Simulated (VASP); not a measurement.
# ZrB2 (P6/mmm) in VASP: settings compared

Aim: see how the results for ZrB2 move with the level of theory and the settings. Levels: PBE+D4, revPBE, PBEsol+D3(BJ). Tasks: relaxation of shape and atoms at fixed volume.

Everything below comes from runs of VASP 6.6.1. Logs are shortened: lines on timing, memory, paths and dates and some standing lists are left out, and cuts for length are marked.

**1. The cell of the first run**

Symmetry: P6/mmm, No. 191, hexagonal system. The conventional cell has a = 3.144 Å, b = 3.144 Å, c = 3.483 Å, α = 90.00°, β = 90.00°, γ = 120.00°. Zr (site symmetry 6/mmm) has 12 B at 2.52 Å and 6 Zr at 3.14 Å within 3.3 Å. B (site symmetry -6m2) has 3 B at 1.82 Å within 2.4 Å.

**2. Relaxation of shape and atoms at fixed volume, PBE+D4**

File INCAR:

```
SYSTEM = ZrB2
  PREC = Accurate
  ENCUT = 600
  EDIFF = 1E-7
  ISMEAR = 0
  SIGMA = 0.05
  LREAL = .False.
  LASPH = .True.
  NELM = 100
  ALGO = Normal
  ISIF = 4
  LWAVE = .False.
  LCHARG = .False.
  GGA = PE
  IVDW = 13
  IBRION = 2
  NSW = 60
  EDIFFG = -0.01
```

File KPOINTS:

```
Automatic mesh
0
Gamma
  8 8 8
  0 0 0
```

File POSCAR:

```
ZrB2
1.0
    3.1444048153      0.0000000000      0.0000000000
   -1.5722024076      2.7231344498      0.0000000000
    0.0000000000      0.0000000000      3.4833049258
Zr B
1 2
Direct
    0.0000000000      0.0000000000      0.0000000000
    0.3333333333      0.6666666667      0.5000000000
    0.6666666667      0.3333333333      0.5000000000
```

Potentials or basis: VASP PAW PBE potentials, release 64 (Zr_sv, B).

Command:

```
$ cat potpaw_PBE.64/Zr_sv/POTCAR potpaw_PBE.64/B/POTCAR > POTCAR
$ mpirun -np 1 vasp_std > vasp.out
```

OUTCAR:

```text
SYSTEM = ZrB2
   PREC = Accurate
   ENCUT = 600
   EDIFF = 1E-7
   ISMEAR = 0
   LREAL = .False.
   LASPH = .True.
   NELM = 100
   ISIF = 4
   GGA = PE
   IVDW = 13
   IBRION = 2
   NSW = 60
   EDIFFG = -0.01

 ion  position               nearest neighbor table
   1  0.000  0.000  0.000-   2 2.52   3 2.52   2 2.52   3 2.52   2 2.52   2 2.52   3 2.52   3 2.52
                             3 2.52   3 2.52   2 2.52   2 2.52
   2  0.333  0.667  0.500-   3 1.82   3 1.82   3 1.82   1 2.52   1 2.52   1 2.52   1 2.52   1 2.52
                             1 2.52
   3  0.667  0.333  0.500-   2 1.82   2 1.82   2 1.82   1 2.52   1 2.52   1 2.52   1 2.52   1 2.52
                             1 2.52

  LATTYP: Found a hexagonal cell.
 ALAT       =     3.1444048153
 C/A-ratio  =     1.1077787786

  Lattice vectors:

 A1 = (   3.1444048153,   0.0000000000,   0.0000000000)
 A2 = (  -1.5722024076,   2.7231344498,   0.0000000000)
 A3 = (   0.0000000000,   0.0000000000,   3.4833049258)

Analysis of symmetry for initial positions (statically):
=====================================================================
 Subroutine PRICEL returns:
 Original cell was already a primitive cell.

 Routine SETGRP: Setting up the symmetry group for a
 hexagonal supercell.

 Subroutine GETGRP returns: Found 24 space group operations
 (whereof 24 operations were pure point group operations)
 out of a pool of 24 trial point group operations.

The static configuration has the point symmetry D_6h.

Analysis of symmetry for dynamics (positions and initial velocities):
=====================================================================
 Subroutine PRICEL returns:
 Original cell was already a primitive cell.

 Routine SETGRP: Setting up the symmetry group for a
 hexagonal supercell.

 Subroutine GETGRP returns: Found 24 space group operations
 (whereof 24 operations were pure point group operations)
 out of a pool of 24 trial point group operations.

The dynamic configuration has the point symmetry D_6h.

 Subroutine INISYM returns: Found 24 space group operations
 (whereof 24 operations are pure point group operations),
 and found     1 'primitive' translations

----------------------------------------------------------------------------------------

                                     Primitive cell

  volume of cell :      29.8263

  direct lattice vectors                    reciprocal lattice vectors
     3.144404815  0.000000000  0.000000000     0.318025209  0.183611940  0.000000000
    -1.572202408  2.723134450  0.000000000     0.000000000  0.367223881  0.000000000
     0.000000000  0.000000000  3.483304926     0.000000000  0.000000000  0.287083681

  length of vectors
     3.144404815  3.144404815  3.483304926     0.367223881  0.367223881  0.287083681

  position of ions in fractional coordinates (direct lattice)
     0.000000000  0.000000000  0.000000000
     0.333333333  0.666666667  0.500000000
     0.666666667  0.333333333  0.500000000

  ion indices of the primitive-cell ions
   primitive index   ion index
                 1           1
                 2           2
                 3           3

----------------------------------------------------------------------------------------

 KPOINTS: Automatic mesh

Automatic generation of k-mesh.
 Grid dimensions read from file:
 generate k-points for:    8    8    8

 Generating k-lattice:

  Cartesian coordinates                     Fractional coordinates (reciprocal lattice)
     0.039753151  0.022951493  0.000000000     0.125000000  0.000000000  0.000000000
     0.000000000  0.045902985  0.000000000     0.000000000  0.125000000  0.000000000
     0.000000000  0.000000000  0.035885460     0.000000000  0.000000000  0.125000000

  Length of vectors
     0.045902985  0.045902985  0.035885460

  Shift w.r.t. Gamma in fractional coordinates (k-lattice)
     0.000000000  0.000000000  0.000000000

 Subroutine IBZKPT returns following result:
 ===========================================

 Found     50 irreducible k-points:

 Following reciprocal coordinates:
            Coordinates               Weight
  0.000000  0.000000  0.000000      1.000000
  0.125000  0.000000  0.000000      6.000000
  0.250000  0.000000  0.000000      6.000000
  0.375000 -0.000000  0.000000      6.000000
  0.500000  0.000000  0.000000      3.000000
  0.125000  0.125000  0.000000      6.000000
[... 16 lines left out ...]
  0.250000  0.000000  0.250000     12.000000
  0.375000 -0.000000  0.250000     12.000000
 [... further k-points ...]
   k-points           NKPTS =     50   k-points in BZ     NKDIM =     50   number of bands    NBANDS=     13
   number of dos      NEDOS =    301   number of ions     NIONS =      3
   total plane-waves  NPLWV =  21952
   dimension x,y,z NGX =    28 NGY =   28 NGZ =   28
   dimension x,y,z NGXF=    56 NGYF=   56 NGZF=   56
   ions per type =               1   2
   NGX,Y,Z   is equivalent  to a cutoff of  14.80, 14.80, 13.36 a.u.
   NGXF,Y,Z  is equivalent  to a cutoff of  29.61, 29.61, 26.73 a.u.
 SYSTEM =  ZrB2
   PREC   = accura    normal or accurate (medium, high low for compatibility)
   ISTART =      0    job   : 0-new  1-cont  2-samecut
   ICHARG =      2    charge: 1-file 2-atom 10-const
   ISPIN  =      1    spin polarized calculation?
   LNONCOLLINEAR =      F non collinear calculations
   LSORBIT =      F    spin-orbit coupling
   LASPH  =      T    aspherical Exc in radial PAW
   ENCUT  =  600.0 eV  44.10 Ry    6.64 a.u.   6.28  6.28  6.96*2*pi/ulx,y,z
   NELM   =    100;   NELMIN=  2; NELMDL= -5     # of ELM steps
   EDIFF  = 0.1E-06   stopping-criterion for ELM
   LREAL  =      F    real-space projection
   EDIFFG = -.1E-01   stopping-criterion for IOM
   NSW    =     60    number of steps for IOM
   IBRION =      2    ionic relax: 0-MD 1-quasi-New 2-CG
   NFREE  =      1    steps in history (QN), initial steepest desc. (CG)
   ISIF   =      4    stress and relaxation
   ISYM   =      2    0-nonsym 1-usesym 2-fastsym
   POTIM  = 0.5000    time-step for ionic-motion
   TEBEG  =    0.0;   TEEND  =   0.0 temperature during run
   PSTRESS=    0.0 pullay stress
   NELECT =      18.0000    total number of electrons
   NUPDOWN=      -1.0000    fix difference up-down
   EMIN   =  10.00;   EMAX   =-10.00  energy-range for DOS
   EFERMI =   0.00;   METHOD = LEGACY
   ISMEAR =     0;   SIGMA  =   0.05  broadening in eV -4-tet -1-fermi 0-gaus
   EFERMI_NEDOS =   21; number of points for ismear=-14 and -15
   IALGO  =     38    algorithm
   IMIX   =      4    mixing-type and parameters
     AMIX     =   0.40;   BMIX     =  1.00
     AMIX_MAG =   1.60;   BMIX_MAG =  1.00
  volume/ion in A,a.u.               =       9.94        67.09
  Fermi-wavevector in a.u.,A,eV,Ry     =   1.383458  2.614357 26.040954  1.913956
  Thomas-Fermi vector in A             =   2.508054
   LORBIT       =      0    0 simple, 1 ext, 2 COOP (PROOUT), +10 PAW based schemes
   GGA     = PE    functional components
   LHFCALC =     F    Hartree Fock is set to
   AEXX    =    0.0000 exact exchange contribution
   IVDW    =    13    specifies the selected vdW correction
   LEPSILON=     F    determine dielectric tensor
   LRPA    =     F    only Hartree local field effects (RPA)
 conjugate gradient relaxation of ions
 non-spin polarized calculation
 Gauss-broadening in eV      SIGMA  =   0.05
  energy-cutoff  :      600.00
  volume of cell :       29.83
 maximum number of plane-waves:      1010
 NGX is ok and might be reduce to    28
   NGX = 13   NGY = 13   NGZ = 13

--------------------------------------- Ionic step        1  -------------------------------------------

 number of electron      18.0000000 magnetization

 Free energy of the ion-electron system (eV)
  ---------------------------------------------------
  ext. energy  EPLUGINS =         0.00000000
  ---------------------------------------------------
  free energy    TOTEN  =       -24.94932999 eV

  energy without entropy =      -24.94867874  energy(sigma->0) =      -24.94900436

------------------------ aborting loop because EDIFF is reached ----------------------------------------

  DFT-D4 for vdW energy calculation

  Edisp (eV):   -0.97700

  FORCE on cell =-STRESS in cart. coord.  units (eV):
  Direction    XX          YY          ZZ          XY          YZ          ZX
  --------------------------------------------------------------------------------------
  -------------------------------------------------------------------------------------
  Total       0.49364     0.49364     0.39906     0.00000     0.00000     0.00000
  in kB      26.51660    26.51660    21.43632     0.00000     0.00000     0.00000
  external pressure =       24.82 kB  Pullay stress =        0.00 kB

 VOLUME and BASIS-vectors are now :
 -----------------------------------------------------------------------------
  energy-cutoff  :      600.00
  volume of cell :       29.83
      direct lattice vectors                 reciprocal lattice vectors
     3.144404815  0.000000000  0.000000000     0.318025209  0.183611940  0.000000000
    -1.572202408  2.723134450  0.000000000     0.000000000  0.367223881  0.000000000
     0.000000000  0.000000000  3.483304926     0.000000000  0.000000000  0.287083681

 POSITION                                       TOTAL-FORCE (eV/Angst)
 -----------------------------------------------------------------------------------
      0.00000      0.00000      0.00000         0.000000      0.000000      0.000000
     -0.00000      1.81542      1.74165        -0.000000      0.000000      0.000000
      1.57220      0.90771      1.74165         0.000000      0.000000     -0.000000
 -----------------------------------------------------------------------------------
    total drift:                               -0.000000      0.000000      0.000000

  FREE ENERGIE OF THE ION-ELECTRON SYSTEM (eV)
  ---------------------------------------------------
  free  energy   TOTEN  =       -25.9263334365 eV

  energy  without entropy=      -25.9256821854  energy(sigma->0) =      -25.92600781

--------------------------------------- Ionic step        2  -------------------------------------------

 number of electron      18.0000000 magnetization

 Free energy of the ion-electron system (eV)
  ---------------------------------------------------
  ext. energy  EPLUGINS =         0.00000000
  ---------------------------------------------------
  free energy    TOTEN  =       -24.94898888 eV

  energy without entropy =      -24.94833942  energy(sigma->0) =      -24.94866415

 E-fermi :  10.8131     XC(G=0): -12.5877

 val. band max:       10.6955271601   @ k =   0.1250   0.0000   0.3750
 cond. band min:      10.8204884267   @ k =   0.1250   0.1250   0.2500
 fundamental gap:      0.1249612666
 Fermi energy:        10.8130887019

 k-point     1 :       0.0000    0.0000    0.0000
  band No.  band energies     occupation
      1     -37.6477      2.00000
      2     -15.8549      2.00000
      3     -15.2622      2.00000
      4     -15.2622      2.00000
      5      -1.9974      2.00000
      6       8.1213      2.00000
      7       8.1213      2.00000
      8       8.2373      2.00000
      9       8.5923      2.00000
     10      14.4045      0.00000
     11      14.4045      0.00000
     12      15.2656      0.00000
     13      15.2656      0.00000

 k-point     2 :       0.1250    0.0000    0.0000
  band No.  band energies     occupation
      1     -37.6290      2.00000
      2     -15.8273      2.00000
      3     -15.4226      2.00000
      4     -15.2969      2.00000
      5      -1.6793      2.00000
      6       7.2796      2.00000
      7       8.1318      2.00000
      8       8.2448      2.00000
      9       8.5162      2.00000
     10      13.8361      0.00000
     11      14.2099      0.00000
[... 339 lines left out ...]
 k-point    24 :       0.3750   -0.0000    0.2500
  band No.  band energies     occupation
      1     -37.5267      2.00000
      2     -16.1078      2.00000
      3     -15.8732      2.00000
      4     -15.4390      2.00000
      5       0.6821      2.00000
      6       3.6763      2.00000
      7       7.0192      2.00000
      8       7.5163      2.00000
      9       8.3367      2.00000
     10      12.5982      0.00000
     11      14.3686      0.00000
     12      16.1621      0.00000
     13      16.2187      0.00000

 [... further k-points ...]

------------------------ aborting loop because EDIFF is reached ----------------------------------------

  DFT-D4 for vdW energy calculation

  Edisp (eV):   -0.97739

  FORCE on cell =-STRESS in cart. coord.  units (eV):
  Direction    XX          YY          ZZ          XY          YZ          ZX
  --------------------------------------------------------------------------------------
  -------------------------------------------------------------------------------------
  Total       0.45480     0.45480     0.46378     0.00000    -0.00000     0.00000
  in kB      24.43060    24.43060    24.91266     0.00000    -0.00000     0.00000
  external pressure =       24.59 kB  Pullay stress =        0.00 kB

 VOLUME and BASIS-vectors are now :
 -----------------------------------------------------------------------------
  energy-cutoff  :      600.00
  volume of cell :       29.83
      direct lattice vectors                 reciprocal lattice vectors
     3.145999681  0.000000000  0.000000000     0.317863986  0.183518858 -0.000000000
    -1.572999840  2.724515644 -0.000000000    -0.000000000  0.367037716 -0.000000000
     0.000000000  0.000000000  3.479774096    -0.000000000 -0.000000000  0.287374977

 POSITION                                       TOTAL-FORCE (eV/Angst)
 -----------------------------------------------------------------------------------
      0.00000      0.00000      0.00000        -0.000000     -0.000000      0.000000
     -0.00000      1.81634      1.73989        -0.000000      0.000000     -0.000000
      1.57300      0.90817      1.73989         0.000000     -0.000000     -0.000000
 -----------------------------------------------------------------------------------
    total drift:                               -0.000000      0.000000      0.000000

  FREE ENERGIE OF THE ION-ELECTRON SYSTEM (eV)
  ---------------------------------------------------
  free  energy   TOTEN  =       -25.9263750785 eV

  energy  without entropy=      -25.9257256147  energy(sigma->0) =      -25.92605035

 reached required accuracy - stopping structural energy minimisation
```

It used 30 s of CPU time on 1 thread of AMD EPYC 9R45 (Zen 5) (shared host).

What came out:

```
Free energy                : -25.9264 eV
Energy gained by relaxing  : 0.0 meV/atom
Ionic steps                : 2
Pressure after relaxing    : 2.5 GPa
Band gap on the k mesh     : zero (band 9 reaches 11.39 eV, above the bottom of band 10 at 10.82 eV)
Dispersion energy per atom : -0.326 eV
```

Final structure:
```cif
data_structure
_symmetry_space_group_name_H-M 'P 1'
_symmetry_Int_Tables_number 1
_cell_length_a 3.1460
_cell_length_b 3.1460
_cell_length_c 3.4798
_cell_angle_alpha 90.000
_cell_angle_beta 90.000
_cell_angle_gamma 120.000
_cell_volume 29.83
loop_
_atom_site_label
_atom_site_type_symbol
_atom_site_fract_x
_atom_site_fract_y
_atom_site_fract_z
_atom_site_occupancy
Zr1 Zr 0.00000 0.00000 0.00000 1
B1 B 0.33333 0.66667 0.50000 1
B2 B 0.66667 0.33333 0.50000 1
```

Caveat: pairwise dispersion overbinds metals, which lowers pressure and volume.

**3. Relaxation of shape and atoms at fixed volume, revPBE (volume scaled by 0.96)**

File INCAR:

```
SYSTEM = ZrB2
PREC     = Accurate       ! precision mode
ENCUT    = 600            ! plane-wave cutoff, eV
EDIFF    = 1E-6           ! SCF threshold, eV
ISMEAR   = 0              ! smearing method
SIGMA    = 0.05           ! smearing width, eV
LREAL    = .FALSE.        ! projectors in reciprocal space
LASPH    = .TRUE.         ! aspherical terms in the spheres
NELM     = 60             ! most SCF steps
ALGO     = Normal         ! electronic algorithm
ISIF     = 4              ! what is computed and relaxed
LWAVE    = .FALSE.        ! write WAVECAR
LCHARG   = .FALSE.        ! write CHGCAR
GGA      = RE             ! functional
IBRION   = 2              ! ionic algorithm
NSW      = 60             ! ionic steps
EDIFFG   = -0.01          ! ionic threshold
```

File KPOINTS:

```
Automatic mesh
0
G
  8 8 8
  0 0 0
```

File POSCAR:

```
ZrB2
1.0
    3.1437461834      0.0000000000      0.0000000000
   -1.5718730917      2.7225640579      0.0000000000
    0.0000000000      0.0000000000      3.4986546085
Zr B
1 2
Direct
    0.0000000000      0.0000000000      0.0000000000
    0.3333333333      0.6666666667      0.5000000000
    0.6666666667      0.3333333333      0.5000000000
```

Potentials or basis: VASP PAW PBE potentials, release 64 (Zr_sv, B).

Command:

```
$ cat potpaw_PBE.64/Zr_sv/POTCAR potpaw_PBE.64/B/POTCAR > POTCAR
$ mpirun -np 1 vasp_std > vasp.out
```

It took 35 s on 1 thread of AMD EPYC 9R45 (Zen 5), shared host; peak memory 0.14 GiB.

The run converged. Its results:

```yaml
Free_energy: -24.0796 eV
Energy_gained_by_relaxing: 0.0 meV/atom
Ionic_steps: 2
Pressure_after_relaxing: 10.3 GPa
Band_gap_on_the_k_mesh: zero (band 9 reaches 11.46 eV, above the bottom of band 10 at 10.84 eV)
```

Final structure:
```xyz
3
Lattice="3.1449 0.0000 0.0000 -1.5724 2.7235 0.0000 0.0000 0.0000 3.4961" Properties=species:S:1:pos:R:3 pbc="T T T"
Zr    1.5724    2.7235    3.4961
B     0.0000    1.8157    1.7481
B     1.5724    0.9078    1.7481
```

Levels at points of the mesh, in eV from the Fermi level:
```tsv
k point	band 5	band 6	band 7	band 8	band 9	band 10	band 11	band 12	band 13
(0.00, 0.00, 0.00)	-12.84	-2.64	-2.64	-2.57	-2.26	3.58	3.58	4.41	4.41
(0.50, 0.00, 0.00)	-9.04	-8.51	-3.92	-3.04	-2.70	2.35	2.44	5.15	5.24
(0.00, 0.00, 0.50)	-10.70	-6.98	-0.93	-0.93	0.37	0.37	0.87	0.87	2.01
(0.50, 0.00, 0.50)	-10.04	-6.99	-4.66	-4.15	-1.90	3.97	4.23	5.54	6.57
```

Caveat: the cell differs from its parent crystal (volume scaled by 0.96); the PAW data sets were made with another functional, which shifts forces and pressure a little.

**4. Relaxation of shape and atoms at fixed volume, PBE+D4**

This run uses another cell than the first one, of 10.03 Å³/atom, 1.009 times its volume.

File INCAR:

```
SYSTEM = ZrB2
ALGO = Normal ; EDIFF = 1E-6
EDIFFG = -0.01 ; ENCUT = 600
GGA = PE ; IBRION = 2
ISIF = 4 ; ISMEAR = 0
IVDW = 13 ; LASPH = .True.
LCHARG = .False. ; LREAL = .False.
LWAVE = .False. ; NELM = 80
NSW = 60 ; PREC = Accurate
SIGMA = 0.05
```

File KPOINTS:

```
k-points
0
Gamma
  8 8 8
  0 0 0
```

File POSCAR:

```
ZrB2
1.0
    3.1555603003      0.0000000000      0.0000000000
   -1.5777801501      2.7327953832      0.0000000000
    0.0000000000      0.0000000000      3.4901552125
Zr B
1 2
Direct
    0.0000000000      0.0000000000      0.0000000000
    0.3333333333      0.6666666667      0.5000000000
    0.6666666667      0.3333333333      0.5000000000
```

Command:

```
$ cat potpaw_PBE.64/Zr_sv/POTCAR potpaw_PBE.64/B/POTCAR > POTCAR
$ mpirun -np 1 vasp_std > vasp.out
```

It took 41 s on 1 thread of AMD EPYC 9R45 (Zen 5), shared host; peak memory 0.14 GiB.

Results (log left out):

- Free energy: -25.9288 eV
- Energy gained by relaxing: 0.0 meV/atom
- Ionic steps: 2
- Pressure after relaxing: 0.2 GPa
- Band gap on the k mesh: zero (band 9 reaches 11.29 eV, above the bottom of band 10 at 10.72 eV)
- Dispersion energy per atom: -0.322 eV

Final structure:
```cif
data_structure
_symmetry_space_group_name_H-M 'P 1'
_symmetry_Int_Tables_number 1
_cell_length_a 3.1547
_cell_length_b 3.1547
_cell_length_c 3.4920
_cell_angle_alpha 90.000
_cell_angle_beta 90.000
_cell_angle_gamma 120.000
_cell_volume 30.10
loop_
_atom_site_label
_atom_site_type_symbol
_atom_site_fract_x
_atom_site_fract_y
_atom_site_fract_z
_atom_site_occupancy
Zr1 Zr 0.00000 0.00000 0.00000 1
B1 B 0.33333 0.66667 0.50000 1
B2 B 0.66667 0.33333 0.50000 1
```

Levels at points of the mesh, in eV from the Fermi level:
| k point | band 5 | band 6 | band 7 | band 8 | band 9 | band 10 | band 11 | band 12 | band 13 |
| --- | --- | --- | --- | --- | --- | --- | --- | --- | --- |
| (0.00, 0.00, 0.00) | -12.77 | -2.67 | -2.67 | -2.56 | -2.23 | 3.55 | 3.55 | 4.40 | 4.40 |
| (0.50, 0.00, 0.00) | -9.01 | -8.47 | -3.87 | -3.05 | -2.69 | 2.34 | 2.43 | 5.08 | 5.20 |
| (0.00, 0.00, 0.50) | -10.63 | -6.96 | -0.96 | -0.96 | 0.32 | 0.32 | 0.86 | 0.86 | 2.05 |
| (0.50, 0.00, 0.50) | -9.98 | -6.95 | -4.67 | -4.15 | -1.91 | 3.99 | 4.21 | 5.48 | 6.57 |

Caveat: pairwise dispersion overbinds metals, which lowers pressure and volume.

[end of part 1 of 2]
